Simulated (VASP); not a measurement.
The system is HfTe5Mo.

```
CELL_PARAMETERS angstrom
0.00000 5.05057 5.05057
5.05057 0.00000 5.05057
5.05057 5.05057 0.00000
ATOMIC_POSITIONS crystal
Hf 0.75000 0.75000 0.75000
Te 0.90920 0.90920 0.90920
Te 0.90920 0.90920 0.27241
Te 0.90920 0.27241 0.90920
Te 0.27241 0.90920 0.90920
Te 0.50000 0.50000 0.50000
Mo 0.25000 0.25000 0.25000
```

The cell was generated, and may not be a known phase.

| Item | Value |
| --- | --- |
| Program | VASP 6.6.1 |
| Task | relaxation of cell and atoms |
| Functional | PBE |
| Potentials or basis | VASP PAW PBE potentials, release 64 (Hf_pv, Te, Mo_sv) |
| Cutoff | 500 eV |
| k mesh | 3 × 3 × 3 |
| Occupations | gaussian, width 0.2 eV |
| Spin | no spin polarisation |

At the start: pressure 8.3 GPa; volume 36.81 Å³/atom.

**Question.** Where does the relaxation end?

**Answer.** Over 4 steps the energy falls by 630.7 meV/atom and the volume is 41.97 Å³/atom (+14.0 %); space group F-43m (No. 216, to 0.1 Å) before and after.

Step by step:
| step | energy change (eV) | largest force (eV/Å) | pressure (GPa) | volume (Å³) |
| --- | --- | --- | --- | --- |
| 1 | 0.0000 | 9.9870 | 8.33 | 257.66 |
| 2 | -2.8790 | 3.0895 | 1.63 | 335.82 |
| 3 | -4.4126 | 0.1464 | -0.05 | 294.55 |
| 4 | -4.4149 | 0.0645 | -0.04 | 293.78 |

Final structure:
```cif
data_structure
_symmetry_space_group_name_H-M 'P 1'
_symmetry_Int_Tables_number 1
_cell_length_a 7.4618
_cell_length_b 7.4618
_cell_length_c 7.4618
_cell_angle_alpha 60.000
_cell_angle_beta 60.000
_cell_angle_gamma 60.000
_cell_volume 293.78
loop_
_atom_site_label
_atom_site_type_symbol
_atom_site_fract_x
_atom_site_fract_y
_atom_site_fract_z
_atom_site_occupancy
Hf1 Hf 0.75000 0.75000 0.75000 1
Te1 Te 0.89467 0.89467 0.89467 1
Te2 Te 0.89467 0.89467 0.31598 1
Te3 Te 0.89467 0.31598 0.89467 1
Te4 Te 0.31598 0.89467 0.89467 1
Te5 Te 0.50000 0.50000 0.50000 1
Mo1 Mo 0.25000 0.25000 0.25000 1
```

Caveat: the relaxation stopped at a loose force limit of 0.08 eV/Å, so its end isn't a converged minimum.

Cost: the PBE cell relaxation behind this (7 atoms in its input) took 13 min of wall time on one MPI rank of AMD EPYC 7R43 (Zen 3). Command: `mpirun -np 1 vasp_std > vasp.out`. The host was shared with other jobs, which can slow a run.
